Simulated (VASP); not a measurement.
# WS2 (P6_3/mmc) in VASP: a series of runs, part 2 of 2

VASP 6.6.1. Earlier steps stand in the parts before.

## 4. Single point, r2SCAN (strain -4.0%)

Contents of POSCAR:

```
WS2
1.0
    3.0431484417      0.0000000000      0.0000000000
   -1.5215742208      2.6354438580      0.0000000000
    0.0000000000      0.0000000000     11.9914277304
W S
2 4
Direct
    0.3333333333      0.6666666667      0.2500000000
    0.6666666667      0.3333333333      0.7500000000
    0.6666666667      0.3333333333      0.3833422358
    0.6666666667      0.3333333333      0.1166577642
    0.3333333333      0.6666666667      0.8833422358
    0.3333333333      0.6666666667      0.6166577642
```

Contents of INCAR.step1:

```
SYSTEM = WS2
  ALGO = Normal
  EDIFF = 1E-4
  ENCUT = 520
  GGA = PE
  ISMEAR = 0
  LASPH = .TRUE.
  LCHARG = .FALSE.
  LREAL = .FALSE.
  LWAVE = .TRUE.
  NBANDS = 35
  NELM = 60
  PREC = Accurate
  SIGMA = 0.01
```

Contents of INCAR.step2:

```
SYSTEM = WS2
  ALGO = Normal
  EDIFF = 1E-6
  ENCUT = 520
  ISIF = 2
  ISMEAR = 0
  ISTART = 1
  LASPH = .TRUE.
  LCHARG = .TRUE.
  LELF = .TRUE.
  LMIXTAU = .TRUE.
  LREAL = .FALSE.
  LVHAR = .TRUE.
  LWAVE = .FALSE.
  METAGGA = R2SCAN
  NBANDS = 35
  NELM = 60
  PREC = Accurate
  SIGMA = 0.01
```

Contents of KPOINTS:

```
k-points
0
G
  12 12 2
  0 0 0
```

On the command line:

```console
> cat potpaw_PBE.64/W_sv/POTCAR potpaw_PBE.64/S/POTCAR > POTCAR
> cp INCAR.step1 INCAR
> mpirun -np 1 vasp_std > vasp.out
> cp INCAR.step2 INCAR
> mpirun -np 1 vasp_std > vasp.out
```

Wall time 3.5 min (1 thread of Intel Xeon 6975P-C (Granite Rapids), shared host); peak memory 0.29 GiB.

The run converged. Its results:

- Free energy: -139.5555 eV
- Pressure: 14.4 GPa
- Largest force: 0.028 eV/Å
- Band gap on the k mesh: 0.95 eV (least direct gap 2.26 eV)

Forces on the atoms (eV/Å):
```
W    0.000  0.000  0.000
W    0.000  0.000  0.000
S    0.000  0.000 -0.028
S    0.000  0.000  0.028
S    0.000  0.000 -0.028
S    0.000  0.000  0.028
```

Stress tensor (GPa, compression positive):
```
18.25  0.00  0.00
 0.00 18.25  0.00
 0.00  0.00  6.67
```

Levels at points of the mesh, in eV from the valence-band top:
```
           k point  band 23  band 24  band 25  band 26  band 27  band 28  band 29  band 30
(0.00, 0.00, 0.00)    -1.89    -1.73    -1.52     0.00     2.75     2.75     2.88     2.88
(0.50, 0.00, 0.00)    -1.83    -1.79    -1.65    -1.45     2.94     3.14     3.20     3.56
(0.00, 0.00, 0.50)    -1.93    -1.93    -0.40    -0.40     2.82     2.82     2.82     2.82
(0.50, 0.00, 0.50)    -1.72    -1.72    -1.62    -1.62     3.16     3.16     3.28     3.28
```

Caveat: the cell differs from its parent crystal (strain -4.0%); the stress differs along the axes, from 7 to 18 GPa; the PAW data sets were made with another functional, which shifts forces and pressure a little; spin-orbit coupling is left out, which moves the levels of the heavy elements. A k mesh can miss the band edges.

## 5. Single point, r2SCAN (strain -3.0%)

Contents of POSCAR:

```
WS2
1.0
    3.0748479046      0.0000000000      0.0000000000
   -1.5374239523      2.6628963982      0.0000000000
    0.0000000000      0.0000000000     12.1163384359
W S
2 4
Direct
    0.3333333333      0.6666666667      0.2500000000
    0.6666666667      0.3333333333      0.7500000000
    0.6666666667      0.3333333333      0.3812550822
    0.6666666667      0.3333333333      0.1187449178
    0.3333333333      0.6666666667      0.8812550822
    0.3333333333      0.6666666667      0.6187449178
```

Contents of INCAR.step1:

```
PREC = Accurate
ENCUT = 520
ISMEAR = 0
SIGMA = 0.01
LREAL = False
LASPH = True
NELM = 60
NBANDS = 35
GGA = PE
ALGO = Normal
EDIFF = 1E-4
LWAVE = True
LCHARG = False
```

Contents of INCAR.step2:

```
PREC = Accurate
ENCUT = 520
EDIFF = 1E-6
ISMEAR = 0
SIGMA = 0.01
LREAL = False
LASPH = True
NELM = 60
ALGO = Normal
ISIF = 2
LWAVE = False
LCHARG = False
METAGGA = R2SCAN
LMIXTAU = True
NBANDS = 35
ISTART = 1
```

Contents of KPOINTS:

```
Automatic mesh
0
Gamma
  12 12 2
```

Potentials or basis: VASP PAW PBE potentials, release 64 (W_sv, S).

On the command line:

```console
> cat potpaw_PBE.64/W_sv/POTCAR potpaw_PBE.64/S/POTCAR > POTCAR
> cp INCAR.step1 INCAR
> mpirun -np 1 vasp_std > vasp.out
> cp INCAR.step2 INCAR
> mpirun -np 1 vasp_std > vasp.out
```

OUTCAR:

```text
PREC = Accurate
   ENCUT = 520
   EDIFF = 1E-6
   ISMEAR = 0
   LREAL = False
   LASPH = True
   NELM = 60
   ISIF = 2
   METAGGA = R2SCAN
   ISTART = 1

 ion  position               nearest neighbor table
   1  0.333  0.667  0.250-   3 2.38   4 2.38   3 2.38   4 2.38   3 2.38   4 2.38
   2  0.667  0.333  0.750-   5 2.38   6 2.38   5 2.38   6 2.38   5 2.38   6 2.38
   3  0.667  0.333  0.381-   1 2.38   1 2.38   1 2.38
   4  0.667  0.333  0.119-   1 2.38   1 2.38   1 2.38
   5  0.333  0.667  0.881-   2 2.38   2 2.38   2 2.38
   6  0.333  0.667  0.619-   2 2.38   2 2.38   2 2.38

  LATTYP: Found a hexagonal cell.
 ALAT       =     3.0748479046
 C/A-ratio  =     3.9404675652

  Lattice vectors:

 A1 = (   3.0748479046,   0.0000000000,   0.0000000000)
 A2 = (  -1.5374239523,   2.6628963982,   0.0000000000)
 A3 = (   0.0000000000,   0.0000000000,  12.1163384359)

Analysis of symmetry for initial positions (statically):
=====================================================================
 Subroutine PRICEL returns:
 Original cell was already a primitive cell.
[... 184 lines left out ...]
 cond. band min:       9.1534480695   @ k =   0.1667   0.1667   0.0000
 fundamental gap:      1.0191627794
 Fermi energy:         8.3362369157

 k-point     1 :       0.0000    0.0000    0.0000
  band No.  band energies     occupation
      1     -68.2363      2.00000
      2     -68.2363      2.00000
      3     -31.9190      2.00000
      4     -31.9189      2.00000
      5     -31.6276      2.00000
      6     -31.6276      2.00000
[... 901 lines left out ...]
     34      12.5250      0.00000
     35      14.6567      0.00000

 [... further k-points ...]

------------------------ aborting loop because EDIFF is reached ----------------------------------------

  FORCE on cell =-STRESS in cart. coord.  units (eV):
  Direction    XX          YY          ZZ          XY          YZ          ZX
  --------------------------------------------------------------------------------------
  -------------------------------------------------------------------------------------
  Total        8.2631740      8.2631740      2.9513469      0.0000000      0.0000000     -0.0000000
  in kB      133.4468037    133.4468037     47.6630184      0.0000000      0.0000000     -0.0000000
  external PRESSURE =     104.8522086 kB  Pullay stress =       0.0000000 kB

 VOLUME and BASIS-vectors are now :
 -----------------------------------------------------------------------------
  energy-cutoff  :      520.00
  volume of cell :       99.21
      direct lattice vectors                 reciprocal lattice vectors
     3.074847905  0.000000000  0.000000000     0.325219338  0.187765472  0.000000000
    -1.537423952  2.662896398  0.000000000     0.000000000  0.375530945  0.000000000
     0.000000000  0.000000000 12.116338436     0.000000000  0.000000000  0.082533185

 POSITION                                       TOTAL-FORCE (eV/Angst)
 -----------------------------------------------------------------------------------
     -0.00000      1.77526      3.02908         0.000000     -0.000000      0.000000
      1.53742      0.88763      9.08725        -0.000000     -0.000000      0.000000
      1.53742      0.88763      4.61942         0.000000     -0.000000     -0.028967
      1.53742      0.88763      1.43875         0.000000      0.000000      0.028967
     -0.00000      1.77526     10.67758         0.000000     -0.000000     -0.028967
     -0.00000      1.77526      7.49692         0.000000     -0.000000      0.028967
 -----------------------------------------------------------------------------------
    total drift:                               -0.000000      0.000000     -0.000000

  FREE ENERGIE OF THE ION-ELECTRON SYSTEM (eV)
  ---------------------------------------------------
  free  energy   TOTEN  =      -139.7946102758 eV

  energy  without entropy=     -139.7946102758  energy(sigma->0) =     -139.79461028
```

OUTCAR.step1:

```text
PREC = Accurate
   ENCUT = 520
   ISMEAR = 0
   LREAL = False
   LASPH = True
[... 1151 lines left out ...]
      1.53742      0.88763      4.61942         0.000000     -0.000000      0.250191
      1.53742      0.88763      1.43875         0.000000     -0.000000     -0.250191
     -0.00000      1.77526     10.67758        -0.000000      0.000000      0.250191
     -0.00000      1.77526      7.49692         0.000000      0.000000     -0.250191
 -----------------------------------------------------------------------------------
    total drift:                               -0.000000      0.000000     -0.000000

  FREE ENERGIE OF THE ION-ELECTRON SYSTEM (eV)
  ---------------------------------------------------
  free  energy   TOTEN  =       -46.8996960233 eV

  energy  without entropy=      -46.8996960233  energy(sigma->0) =      -46.89969602
```

OSZICAR.step1:

```text
N       E                     dE             d eps       ncg     rms          rms(c)
DAV:   1     0.521848954886E+03    0.52185E+03   -0.28490E+04  2884   0.150E+03
DAV:   2    -0.154404305872E+02   -0.53729E+03   -0.51853E+03  3058   0.421E+02
DAV:   3    -0.485614341758E+02   -0.33121E+02   -0.32545E+02  3279   0.997E+01
DAV:   4    -0.493469645757E+02   -0.78553E+00   -0.78190E+00  3199   0.160E+01
DAV:   5    -0.493620418091E+02   -0.15077E-01   -0.15069E-01  3232   0.233E+00    0.416E+01
DAV:   6    -0.472551164985E+02    0.21069E+01   -0.68337E+00  3049   0.180E+01    0.180E+01
DAV:   7    -0.470538427012E+02    0.20127E+00   -0.27885E+00  2877   0.827E+00    0.678E+00
DAV:   8    -0.469006129107E+02    0.15323E+00   -0.46193E-01  2988   0.464E+00    0.249E+00
DAV:   9    -0.469037218100E+02   -0.31089E-02   -0.59177E-02  3118   0.123E+00    0.142E+00
DAV:  10    -0.469003408142E+02    0.33810E-02   -0.33133E-02  3152   0.118E+00    0.453E-01
DAV:  11    -0.468997049071E+02    0.63591E-03   -0.48175E-03  2932   0.438E-01    0.158E-01
DAV:  12    -0.468996960233E+02    0.88839E-05   -0.18730E-04  2132   0.757E-02
   1 F= -.46899696E+02 E0= -.46899696E+02  d E =0.000000E+00
```

It took 3.2 min on 1 thread of Intel Xeon 6975P-C (Granite Rapids), shared host; peak memory 0.29 GiB.

Results:

| Item | Value |
| --- | --- |
| Free energy | -139.7946 eV |
| Pressure | 10.5 GPa |
| Largest force | 0.029 eV/Å |
| Band gap on the k mesh | 1.02 eV (least direct gap 2.32 eV) |

Forces in eV/Å, atoms in the order of the input:
```
W    0.000  0.000  0.000
W    0.000  0.000  0.000
S    0.000  0.000 -0.029
S    0.000  0.000  0.029
S    0.000  0.000 -0.029
S    0.000  0.000  0.029
```

Stress tensor (GPa, compression positive):
```
13.34  0.00  0.00
 0.00 13.34  0.00
 0.00  0.00  4.77
```

Caveat: the cell differs from its parent crystal (strain -3.0%); the stress differs along the axes, from 5 to 13 GPa; the PAW data sets were made with another functional, which shifts forces and pressure a little; spin-orbit coupling is left out, which moves the levels of the heavy elements. A k mesh can miss the band edges.

## 6. Single point, r2SCAN (strain -2.0%)

Contents of POSCAR:

```
WS2
1.0
    3.1065473675      0.0000000000      0.0000000000
   -1.5532736837      2.6903489383      0.0000000000
    0.0000000000      0.0000000000     12.2412491414
W S
2 4
Direct
    0.3333333333      0.6666666667      0.2500000000
    0.6666666667      0.3333333333      0.7500000000
    0.6666666667      0.3333333333      0.3791820562
    0.6666666667      0.3333333333      0.1208179438
    0.3333333333      0.6666666667      0.8791820562
    0.3333333333      0.6666666667      0.6208179438
```

Contents of INCAR.step1:

```
SYSTEM = WS2
PREC     = Accurate       ! precision mode
ENCUT    = 520            ! plane-wave cutoff, eV
ISMEAR   = 0              ! smearing method
SIGMA    = 0.01           ! smearing width, eV
LREAL    = .False.        ! projectors in reciprocal space
LASPH    = .True.         ! aspherical terms in the spheres
NELM     = 60             ! most SCF steps
NBANDS   = 35             ! bands
GGA      = PE             ! functional
ALGO     = Normal         ! electronic algorithm
EDIFF    = 1E-4           ! SCF threshold, eV
LWAVE    = .True.         ! write WAVECAR
LCHARG   = .False.        ! write CHGCAR
```

Contents of INCAR.step2:

```
SYSTEM = WS2
PREC     = Accurate       ! precision mode
ENCUT    = 520            ! plane-wave cutoff, eV
EDIFF    = 1E-7           ! SCF threshold, eV
ISMEAR   = 0              ! smearing method
SIGMA    = 0.01           ! smearing width, eV
LREAL    = .False.        ! projectors in reciprocal space
LASPH    = .True.         ! aspherical terms in the spheres
NELM     = 60             ! most SCF steps
ALGO     = Normal         ! electronic algorithm
ISIF     = 2              ! what is computed and relaxed
LWAVE    = .False.        ! write WAVECAR
LCHARG   = .False.        ! write CHGCAR
METAGGA  = R2SCAN         ! meta-GGA
LMIXTAU  = .True.       
NBANDS   = 35             ! bands
ISTART   = 1
```

Contents of KPOINTS:

```
Automatic mesh
0
Gamma
  12 12 2
  0 0 0
```

Potentials or basis: VASP PAW PBE potentials, release 64 (W_sv, S).

On the command line:

```console
> cat potpaw_PBE.64/W_sv/POTCAR potpaw_PBE.64/S/POTCAR > POTCAR
> cp INCAR.step1 INCAR
> mpirun -np 1 vasp_std > vasp.out
> cp INCAR.step2 INCAR
> mpirun -np 1 vasp_std > vasp.out
```

Run time: 5 min. Hardware: 1 thread of Intel Xeon 6975P-C (Granite Rapids), shared host; peak memory 0.3 GiB.

It converged, with:

```yaml
Free_energy: -139.9679 eV
Pressure: 7.1 GPa
Largest_force: 0.029 eV/Å
Band_gap_on_the_k_mesh: 1.08 eV (least direct gap 2.17 eV)
```

Forces on the atoms (eV/Å):
```
W    0.000  0.000  0.000
W    0.000  0.000  0.000
S    0.000  0.000 -0.029
S    0.000  0.000  0.029
S    0.000  0.000 -0.029
S    0.000  0.000  0.029
```

Stress tensor (GPa, compression positive):
```
8.96 0.00 0.00
0.00 8.96 0.00
0.00 0.00 3.27
```

Levels at points of the mesh, in eV from the valence-band top:
```csv
k point,band 22,band 23,band 24,band 25,band 26,band 27,band 28,band 29,band 30,band 31
"(0.00, 0.00, 0.00)",-2.14,-2.14,-1.64,-1.41,0.00,2.64,2.64,2.66,2.66,2.68
"(0.50, 0.00, 0.00)",-3.00,-1.95,-1.78,-1.71,-1.60,2.76,2.81,2.89,3.30,3.54
"(0.00, 0.00, 0.50)",-2.17,-2.17,-2.17,-0.37,-0.37,2.64,2.64,2.64,2.64,2.77
"(0.50, 0.00, 0.50)",-3.14,-1.83,-1.83,-1.68,-1.68,2.78,2.78,3.12,3.12,3.86
```

Caveat: the cell differs from its parent crystal (strain -2.0%); the stress differs along the axes, from 3 to 9 GPa; the PAW data sets were made with another functional, which shifts forces and pressure a little; spin-orbit coupling is left out, which moves the levels of the heavy elements.

## 7. Overview

```tsv
level	cell	smearing	gap on the mesh (eV)	pressure (GPa)	largest force (eV/Å)
PBE	a = 3.265, b = 3.265, c = 12.866 Å, angles 90.0, 90.0, 120.0°, 6 atoms, strain +3.0%	fermi-dirac 0.02 eV	0.74	-2.8	0.16
PBE	a = 3.297, b = 3.297, c = 12.991 Å, angles 90.0, 90.0, 120.0°, 6 atoms, strain +4.0%	fermi-dirac 0.02 eV	0.59	-4.4	0.15
r2SCAN	a = 3.043, b = 3.043, c = 11.991 Å, angles 90.0, 90.0, 120.0°, 6 atoms, strain -4.0%	gaussian 0.01 eV	0.95	14.4	0.03
r2SCAN	a = 3.075, b = 3.075, c = 12.116 Å, angles 90.0, 90.0, 120.0°, 6 atoms, strain -3.0%	gaussian 0.01 eV	1.02	10.5	0.03
r2SCAN	a = 3.107, b = 3.107, c = 12.241 Å, angles 90.0, 90.0, 120.0°, 6 atoms, strain -2.0%	gaussian 0.01 eV	1.08	7.1	0.03
```

Alike in all rows: task single point; potentials or basis VASP PAW PBE potentials, release 64 (W_sv, S); no spin polarisation; k mesh 12 × 12 × 2; cutoff (eV) 520.

Caveats: spin-orbit coupling is left out, which moves the levels of the heavy elements; the PAW data sets were made with another functional, which shifts forces and pressure a little (at least some runs); this functional lacks dispersion, which binds layers or chains, so the pressure and a relaxed spacing across them are unreliable (at least some runs); the stress differs along the axes, from -5 to 2 GPa (at least some runs); the stress differs along the axes, from -8 to 2 GPa (at least some runs); the stress differs along the axes, from 7 to 18 GPa (at least some runs); the stress differs along the axes, from 5 to 13 GPa (at least some runs).

Absolute energies hang on the potentials; compare differences alone.
